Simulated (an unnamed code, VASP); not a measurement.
## One calculation of Sr2NbBiO6, two programs

```xyz
40
Lattice="8.5173 0.0000 0.0000 0.0000 8.5173 0.0000 0.0000 0.0000 8.5173" Properties=species:S:1:pos:R:3 pbc="T T T"
Sr    4.2587    4.2587    4.2587
Sr    0.0000    0.0000    0.0000
Sr    0.0000    0.0000    4.2587
Sr    0.0000    4.2587    0.0000
Sr    4.2587    0.0000    0.0000
Sr    4.2587    4.2587    0.0000
Sr    4.2587    0.0000    4.2587
Sr    0.0000    4.2587    4.2587
Nb    2.1293    2.1293    2.1293
Nb    2.1293    6.3880    6.3880
Nb    6.3880    2.1293    6.3880
Nb    6.3880    6.3880    2.1293
Bi    6.3880    6.3880    6.3880
Bi    6.3880    2.1293    2.1293
Bi    2.1293    6.3880    2.1293
Bi    2.1293    2.1293    6.3880
O     1.8143    2.5288    4.0928
O     1.8143    5.9885    4.4245
O     6.7030    2.5288    4.4245
O     6.7030    5.9885    4.0928
O     2.5288    4.0928    1.8143
O     5.9885    4.4245    1.8143
O     2.5288    4.4245    6.7030
O     5.9885    4.0928    6.7030
O     4.0928    1.8143    2.5288
O     4.4245    1.8143    5.9885
O     4.4245    6.7030    2.5288
O     4.0928    6.7030    5.9885
O     2.4444    1.7299    0.1658
O     2.4444    6.7874    8.3515
O     6.0730    1.7299    8.3515
O     6.0730    6.7874    0.1658
O     1.7299    0.1658    2.4444
O     6.7874    8.3515    2.4444
O     1.7299    8.3515    6.0730
O     6.7874    0.1658    6.0730
O     0.1658    2.4444    1.7299
O     8.3515    2.4444    6.7874
O     8.3515    6.0730    1.7299
O     0.1658    6.0730    6.7874
```

Alike in both runs: task electric field gradients; functional r2SCAN; k mesh 3 × 3 × 3; occupations fermi-dirac, width 0.02 eV; no spin polarisation.

|  | VASP | unnamed code |
| --- | --- | --- |
| version | VASP 6.6.1 | unnamed code |
| potentials or method | VASP PAW PBE potentials, release 64 (Sr_sv, Nb_sv, Bi_d, O) | plane-wave PAW, scalar-relativistic |
| plane-wave cutoff (eV) | 520 | 500 |
| valence electrons in the cell | 336 | 336 |

```tsv
	VASP	unnamed code	unnamed code less VASP
gap on the k mesh at the Fermi level (eV)	2.76	2.76	-0.004
pressure (GPa)	-5.1	-5.4	-0.26
rms of the force components (eV/Å)	0.245	0.234	-0.0113
size of Vzz on the site where it differs most (V/Å²)	8.7	12.5	+3.81
```

VASP's potentials were made for PBE, not for r2SCAN. Atom by atom the forces differ by 0.012 eV/Å (rms over components). With one functional, cell and mesh, what is left measures potentials, basis and numerics.

Neither program's run includes spin-orbit coupling.

Cost of the runs:

- unnamed code: 114 s of wall time on 1 thread of an Intel Xeon Platinum 8488C (Sapphire Rapids), started by `dft run input.yaml --threads 1 --pin off --max-ram 2560MiB --backend cpu --events-out ev --progress --plain --runs-dir out`.

Each run was timed once on a host shared with other jobs, which can slow it. A run may also have computed things that aren't shown. The unnamed code was a development build. These times show the scale of the cost.
